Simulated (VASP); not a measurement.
# Nb (Im-3m) in VASP: notebook

Runs on Nb. Level: PBE. Tasks: single point, relaxation of cell and atoms.

Everything below comes from runs of VASP 6.6.1. Logs are shortened: lines on timing, memory, paths and dates and some standing lists are left out, and cuts for length are marked.

### 1 The cell of the first run

It takes space group Im-3m (No. 229, cubic). The conventional cell has a = 3.308 Å, b = 3.308 Å, c = 3.308 Å, α = 90.00°, β = 90.00°, γ = 90.00°. Within 3.8 Å of Nb (site symmetry m-3m) lie 14 Nb at 2.87 to 3.31 Å.

### 2 Single point, PBE

INCAR

```
  ALGO = Normal
  EDIFF = 1E-6
  ENCUT = 500
  GGA = PE
  GGA_COMPAT = False
  ISIF = 2
  ISMEAR = 1
  LASPH = True
  LCHARG = False
  LREAL = False
  LWAVE = False
  NBANDS = 12
  NELM = 120
  PREC = Accurate
  SIGMA = 0.1
```

KPOINTS

```
k-points
0
Gamma
  16 16 16
```

POSCAR

```
Nb
1.0
   -1.6541622368      1.6541622368      1.6541622368
    1.6541622368     -1.6541622368      1.6541622368
    1.6541622368      1.6541622368     -1.6541622368
Nb
1
Direct
    0.0000000000      0.0000000000      0.0000000000
```

Potentials or basis: VASP PAW PBE potentials, release 64 (Nb_sv).

On the command line:

```sh
> cat potpaw_PBE.64/Nb_sv/POTCAR > POTCAR
> mpirun -np 1 vasp_std > vasp.out
```

OUTCAR:

```text
EDIFF = 1E-6
   ENCUT = 500
   GGA = PE
   ISIF = 2
   ISMEAR = 1
   LASPH = True
   LREAL = False
   NELM = 120
   PREC = Accurate

 ion  position               nearest neighbor table
   1  0.000  0.000  0.000-

  LATTYP: Found a body centered cubic cell.
 ALAT       =     3.3083244736

  Lattice vectors:

 A1 = (  -1.6541622368,   1.6541622368,   1.6541622368)
 A2 = (   1.6541622368,  -1.6541622368,   1.6541622368)
 A3 = (   1.6541622368,   1.6541622368,  -1.6541622368)

Analysis of symmetry for initial positions (statically):
=====================================================================
 Subroutine PRICEL returns:
 Original cell was already a primitive cell.

 Routine SETGRP: Setting up the symmetry group for a
 body centered cubic supercell.

 Subroutine GETGRP returns: Found 48 space group operations
 (whereof 48 operations were pure point group operations)
 out of a pool of 48 trial point group operations.

The static configuration has the point symmetry O_h .

Analysis of symmetry for dynamics (positions and initial velocities):
=====================================================================
 Subroutine PRICEL returns:
 Original cell was already a primitive cell.

 Routine SETGRP: Setting up the symmetry group for a
 body centered cubic supercell.

 Subroutine GETGRP returns: Found 48 space group operations
 (whereof 48 operations were pure point group operations)
 out of a pool of 48 trial point group operations.

The dynamic configuration has the point symmetry O_h .

 Subroutine INISYM returns: Found 48 space group operations
 (whereof 48 operations are pure point group operations),
 and found     1 'primitive' translations

----------------------------------------------------------------------------------------

                                     Primitive cell

  volume of cell :      18.1048

  direct lattice vectors                    reciprocal lattice vectors
    -1.654162237  1.654162237  1.654162237     0.000000000  0.302267812  0.302267812
     1.654162237 -1.654162237  1.654162237     0.302267812  0.000000000  0.302267812
     1.654162237  1.654162237 -1.654162237     0.302267812  0.302267812  0.000000000

  length of vectors
     2.865093038  2.865093038  2.865093038     0.427471239  0.427471239  0.427471239
[... 78 lines left out ...]
   NELM   =    120;   NELMIN=  2; NELMDL= -5     # of ELM steps
   EDIFF  = 0.1E-05   stopping-criterion for ELM
   LREAL  =      F    real-space projection
   EDIFFG = 0.1E-04   stopping-criterion for IOM
   NSW    =      0    number of steps for IOM
   IBRION =     -1    ionic relax: 0-MD 1-quasi-New 2-CG
   NFREE  =      0    steps in history (QN), initial steepest desc. (CG)
   ISIF   =      2    stress and relaxation
   ISYM   =      2    0-nonsym 1-usesym 2-fastsym
   POTIM  = 0.5000    time-step for ionic-motion
   TEBEG  =    0.0;   TEEND  =   0.0 temperature during run
   PSTRESS=    0.0 pullay stress
   NELECT =      13.0000    total number of electrons
   NUPDOWN=      -1.0000    fix difference up-down
   EMIN   =  10.00;   EMAX   =-10.00  energy-range for DOS
   EFERMI =   0.00;   METHOD = LEGACY
   ISMEAR =     1;   SIGMA  =   0.10  broadening in eV -4-tet -1-fermi 0-gaus
   EFERMI_NEDOS =   21; number of points for ismear=-14 and -15
   IALGO  =     38    algorithm
   IMIX   =      4    mixing-type and parameters
     AMIX     =   0.40;   BMIX     =  1.00
     AMIX_MAG =   1.60;   BMIX_MAG =  1.00
  volume/ion in A,a.u.               =      18.10       122.18
  Fermi-wavevector in a.u.,A,eV,Ry     =   1.465968  2.770278 29.239769  2.149062
  Thomas-Fermi vector in A             =   2.581762
   LORBIT       =      0    0 simple, 1 ext, 2 COOP (PROOUT), +10 PAW based schemes
   GGA     = PE    functional components
   LHFCALC =     F    Hartree Fock is set to
   AEXX    =    0.0000 exact exchange contribution
   IVDW    =     0    specifies the selected vdW correction
   LEPSILON=     F    determine dielectric tensor
   LRPA    =     F    only Hartree local field effects (RPA)
 non-spin polarized calculation
 Methfessel and Paxton  Order N= 1 SIGMA  =   0.10
  energy-cutoff  :      500.00
  volume of cell :       18.10
 maximum number of plane-waves:       474
 NGX is ok and might be reduce to    24

 number of electron      13.0000000 magnetization

 Free energy of the ion-electron system (eV)
  ---------------------------------------------------
  ext. energy  EPLUGINS =         0.00000000
  ---------------------------------------------------
  free energy    TOTEN  =       -10.21727279 eV

  energy without entropy =      -10.21660064  energy(sigma->0) =      -10.21704874

 E-fermi :  11.1167     XC(G=0): -12.4728

 val. band max:       11.1112132607   @ k =  -0.3125   0.3125   0.0625
 cond. band min:      11.1227404080   @ k =  -0.1250   0.1875   0.0625
 fundamental gap:      0.0115271473
 Fermi energy:        11.1166657213

 k-point     1 :       0.0000    0.0000    0.0000
  band No.  band energies     occupation
      1     -43.2630      2.00000
      2     -18.5715      2.00000
      3     -18.5715      2.00000
      4     -18.5715      2.00000
      5       5.1716      2.00000
      6      11.4779     -0.00000
      7      11.4779     -0.00000
      8      11.4779     -0.00000
      9      14.3701      0.00000
     10      14.3701      0.00000
     11      25.3128      0.00000
     12      25.3128      0.00000
[... 331 lines left out ...]
 k-point    24 :       0.2500    0.1875    0.0000
  band No.  band energies     occupation
      1     -43.0508      2.00000
      2     -19.6192      2.00000
      3     -19.0037      2.00000
      4     -18.6872      2.00000
      5       8.3935      2.00000
      6       9.8331      2.00000
      7      10.6800      2.00000
      8      13.8025      0.00000
      9      15.1312      0.00000
     10      16.9892      0.00000
     11      24.0989      0.00000
     12      25.7062      0.00000

 [... further k-points ...]
[... 5 lines left out ...]
  --------------------------------------------------------------------------------------
  -------------------------------------------------------------------------------------
  Total       -0.0415263     -0.0415263     -0.0415263      0.0000000      0.0000000     -0.0000000
  in kB       -3.6748481     -3.6748481     -3.6748481      0.0000000      0.0000000     -0.0000000
  external PRESSURE =      -3.6748481 kB  Pullay stress =       0.0000000 kB

 VOLUME and BASIS-vectors are now :
 -----------------------------------------------------------------------------
  energy-cutoff  :      500.00
  volume of cell :       18.10
      direct lattice vectors                 reciprocal lattice vectors
    -1.654162237  1.654162237  1.654162237     0.000000000  0.302267812  0.302267812
     1.654162237 -1.654162237  1.654162237     0.302267812  0.000000000  0.302267812
     1.654162237  1.654162237 -1.654162237     0.302267812  0.302267812  0.000000000

 POSITION                                       TOTAL-FORCE (eV/Angst)
 -----------------------------------------------------------------------------------
      0.00000      0.00000      0.00000        -0.000000      0.000000      0.000000
 -----------------------------------------------------------------------------------
    total drift:                                0.000000      0.000000     -0.000000

  FREE ENERGIE OF THE ION-ELECTRON SYSTEM (eV)
  ---------------------------------------------------
  free  energy   TOTEN  =       -10.2172727893 eV

  energy  without entropy=      -10.2166006380  energy(sigma->0) =      -10.21704874
```

stdout:

```text
POSCAR found type information on POSCAR Nb
 POSCAR found :  1 types and       1 ions
 scaLAPACK will be used
 LDA part: xc-table for (Slater+PW92), standard interpolation
 POSCAR, INCAR and KPOINTS ok, starting setup
 FFT: planning ... GRIDC
 FFT: planning ... GRID_SOFT
 FFT: planning ... GRID
 WAVECAR not read
 entering main loop
```

It took 21 s on 1 thread of Intel Xeon 8481C, shared host; peak memory 0.15 GiB.

What came out:

| Property | Result |
| --- | --- |
| Free energy | -10.2173 eV |
| Pressure | -0.4 GPa |
| Band gap on the k mesh | zero (an odd number of electrons rules out a gap without spin polarisation) |

Levels at points of the mesh, in eV from the Fermi level:
```csv
k point,band 3,band 4,band 5,band 6,band 7,band 8,band 9,band 10
"(0.00, 0.00, 0.00)",-29.69,-29.69,-5.95,0.36,0.36,0.36,3.25,3.25
"(0.50, 0.00, 0.00)",-30.11,-29.70,-3.71,-1.65,2.25,3.28,3.96,6.33
"(0.50, 0.50, 0.50)",-30.60,-30.60,-3.70,-3.70,5.56,5.56,5.56,9.02
```

### 3 Relaxation of cell and atoms, PBE

This run uses another cell than the first one, of 18.43 Å³/atom.

INCAR

```
  PREC = Accurate
  ENCUT = 500
  EDIFF = 1E-7
  ISMEAR = 1
  SIGMA = 0.1
  LREAL = F
  LASPH = T
  NELM = 120
  ALGO = Normal
  ISIF = 3
  LWAVE = F
  LCHARG = F
  GGA = PE
  IBRION = 2
  NSW = 60
  EDIFFG = -0.01
  GGA_COMPAT = F
  NELMIN = 4
```

KPOINTS

```
regular mesh
0
Gamma
  16 16 16
```

POSCAR

```
Nb
1.0
   -1.6639500000      1.6639500000      1.6639500000
    1.6639500000     -1.6639500000      1.6639500000
    1.6639500000      1.6639500000     -1.6639500000
Nb
1
Direct
    0.0000000000      0.0000000000      0.0000000000
```

Potentials or basis: VASP PAW PBE potentials, release 64 (Nb_sv).

On the command line:

```sh
> cat potpaw_PBE.64/Nb_sv/POTCAR > POTCAR
> mpirun -np 1 vasp_std > vasp.out
```

Wall time 60 s (1 thread of Intel Xeon 8481C, shared host); peak memory 0.16 GiB.

It converged, with:

```yaml
Free_energy: -10.2177 eV
Relaxed_volume: 18.07 Å³/atom
Relaxed_cell: a = 2.863 Å, b = 2.863 Å, c = 2.863 Å, α = 109.47°, β = 109.47°, γ = 109.47°
Space_group_after_relaxing_to_0.1_Å: Im-3m (No. 229)
Energy_gained_by_relaxing: 3.7 meV/atom
Ionic_steps: 3
Pressure_after_relaxing: 0.0 GPa
Band_gap_on_the_k_mesh: zero (an odd number of electrons rules out a gap without spin polarisation)
```

The path:
```tsv
step	energy change (eV)	largest force (eV/Å)	pressure (GPa)	volume (Å³)
1	0.0000	0.0000	-3.25	18.43
2	0.0082	0.0000	6.35	17.45
3	-0.0037	0.0000	-0.03	18.07
```

Final structure:
```cif
data_structure
_symmetry_space_group_name_H-M 'P 1'
_symmetry_Int_Tables_number 1
_cell_length_a 2.8633
_cell_length_b 2.8633
_cell_length_c 2.8633
_cell_angle_alpha 109.471
_cell_angle_beta 109.471
_cell_angle_gamma 109.471
_cell_volume 18.07
loop_
_atom_site_label
_atom_site_type_symbol
_atom_site_fract_x
_atom_site_fract_y
_atom_site_fract_z
_atom_site_occupancy
Nb1 Nb 0.00000 0.00000 0.00000 1
```

Levels at points of the mesh, in eV from the Fermi level:
```tsv
k point	band 4	band 5	band 6	band 7	band 8	band 9
(0.00, 0.00, 0.00)	-29.68	-5.95	0.36	0.36	0.36	3.26
(0.50, 0.00, 0.00)	-29.69	-3.72	-1.65	2.26	3.29	3.97
(0.50, 0.50, 0.50)	-30.60	-3.71	-3.71	5.58	5.58	5.58
```
